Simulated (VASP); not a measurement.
Crystal: CaSe.

```xyz
4
Lattice="5.0056 0.0000 0.0000 -2.5028 4.3350 0.0000 0.0000 0.0000 5.8757" Properties=species:S:1:pos:R:3 pbc="T T T"
Ca    0.0000    2.8900   -0.3672
Ca    2.5028    1.4450    2.5706
Se    0.0000    2.8900    2.5706
Se    2.5028    1.4450    5.5085
```

Base run:

```yaml
Program: VASP 6.6.1
Functional: PBE
Potentials_or_basis: VASP PAW PBE potentials, release 64 (Ca_sv, Se)
Cutoff: 520 eV
k_mesh: 6 × 6 × 4
Occupations: fermi-dirac, width 0.02 eV
Spin: no spin polarisation
```

Its results: band gap on the k mesh 2.44 eV (least direct gap 2.57 eV); pressure 0.6 GPa.

**Question.** The run is repeated on the same cell with these changes: functional from PBE to r2SCAN; occupations from fermi-dirac, width 0.02 eV to gaussian, width 0.01 eV. What comes out?

**Answer.** Band gap on the k mesh 2.89 eV (least direct gap 3.04 eV); pressure 0.2 GPa.

Caveats: the structure was generated, so it needn't be the stable form of CaSe; the PAW data sets were made with another functional, which shifts forces and pressure a little (at least some runs).

A k mesh can miss the band edges.

Wall times with 4 atoms in the input: PBE single point, 52 s; r2SCAN single point, 2.8 min. They ran on one MPI rank of AMD EPYC 9R45 (Zen 5). Launch command: `mpirun -np 1 vasp_std > vasp.out`. The times give a sense of scale, and aren't a controlled comparison. The hosts were shared with other jobs.
